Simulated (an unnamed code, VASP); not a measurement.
**One calculation of Co, two programs**

The input INCAR:

```
SYSTEM = Co
  PREC = Accurate
  ENCUT = 600
  EDIFF = 1E-7
  ISMEAR = 0
  SIGMA = 0.1
  LREAL = .FALSE.
  LASPH = .TRUE.
  NELM = 150
  ALGO = Fast
  ISIF = 3
  LWAVE = .FALSE.
  LCHARG = .FALSE.
  ISPIN = 2
  MAGMOM = 1.78 1.78
  LORBIT = 11
  LMAXMIX = 4
  GGA = PS
  IBRION = 2
  NSW = 100
  EDIFFG = -0.005
```

KPOINTS

```
regular mesh
0
G
  18 18 10
  0 0 0
```

File POSCAR:

```
Co
1.0
    2.4579066811      0.0000000000      0.0000000000
   -1.2289533406      2.1286096260      0.0000000000
    0.0000000000      0.0000000000      3.9602345133
Co
2
Direct
    0.3333333333      0.6666666667      0.2500000000
    0.6666666667      0.3333333333      0.7500000000
```

Input for the unnamed code:

```yaml
crystal:
  lattice:
    - [2.4579066811, 0.0, 0.0]
    - [-1.2289533406, 2.128609626, 0.0]
    - [0.0, 0.0, 3.9602345133]
  atoms:
    - { symbol: Co, position: [0.3333333333, 0.6666666667, 0.25], spin: 1.78 }
    - { symbol: Co, position: [0.6666666667, 0.3333333333, 0.75], spin: 1.78 }
basis:
  ecutwfc: 420
kpoints:
  mp_grid: { grid: [18, 18, 10] }
hamiltonian:
  xc: pbesol
scf:
  occupations: { method: gaussian, width: 0.1 }
output:
  forces: true
  stress: true
  eigenvalues: true
  populations: true
  write_density: true
  write_potential: true
  elf: true
  volumetric_format: npy
magnetization:
  spin_polarized: true
relax:
  adjacent_minimum: "off"
  f_tol: 0.005
  max_steps: 80
  cell: { stress_tol: 0.05 }
```

Alike in both runs: task relaxation of cell and atoms; functional PBEsol; k mesh 18 × 18 × 10; occupations gaussian, width 0.1 eV; collinear spin.

|  | VASP | unnamed code |
| --- | --- | --- |
| version | VASP 6.6.1 | unnamed code |
| potentials or method | VASP PAW PBE potentials, release 64 (Co) | scalar-relativistic, plane waves, PAW |
| plane-wave cutoff (eV) | 600 | 420 |
| valence electrons in the cell | 18 | 34 |

|  | VASP | unnamed code | unnamed code less VASP |
| --- | --- | --- | --- |
| gap on the k mesh at the Fermi level, each at its own relaxed structure (eV) | none | none | - |
| net moment per atom (μB) | 1.57 | 1.57 | +0.008 |
| size of the moment on the site where the two differ most (μB) | 1.57 | 1.64 | +0.067 |
| relaxed volume (Å³/atom) | 10.33 | 10.37 | +0.042 |
| relaxed length of the cell vector where the two differ most in proportion (Å) | 3.963 | 3.969 | +0.0064 |

VASP's potentials were made for PBE, not for PBEsol. Site moments also hang on the region over which each program counts them. A gap of «none» marks a metal or a gap that the smearing closes. VASP's potentials hold 18 valence electrons a cell and the unnamed code's 34, so a difference there can come from the potentials and not from the codes.

Time and hardware:

|  | unnamed code | VASP |
| --- | --- | --- |
| wall time | 53 s | not given |
| run on | 1 thread | 1 core |
| processor | Arm Neoverse V2 | AMD EPYC 7R43 (Zen 3) |
| launch command | `dft run input.yaml --threads 1 --pin off --max-ram 2560MiB --backend cpu --events-out ev --progress --plain --runs-dir out` | `mpirun -np 1 vasp_std > vasp.out` |

Each time is that of a single run on a host shared with other jobs, which can slow it. The unnamed code's time covers its whole relaxation, of 4 steps. The unnamed code was a development build. These times show the scale of the cost.
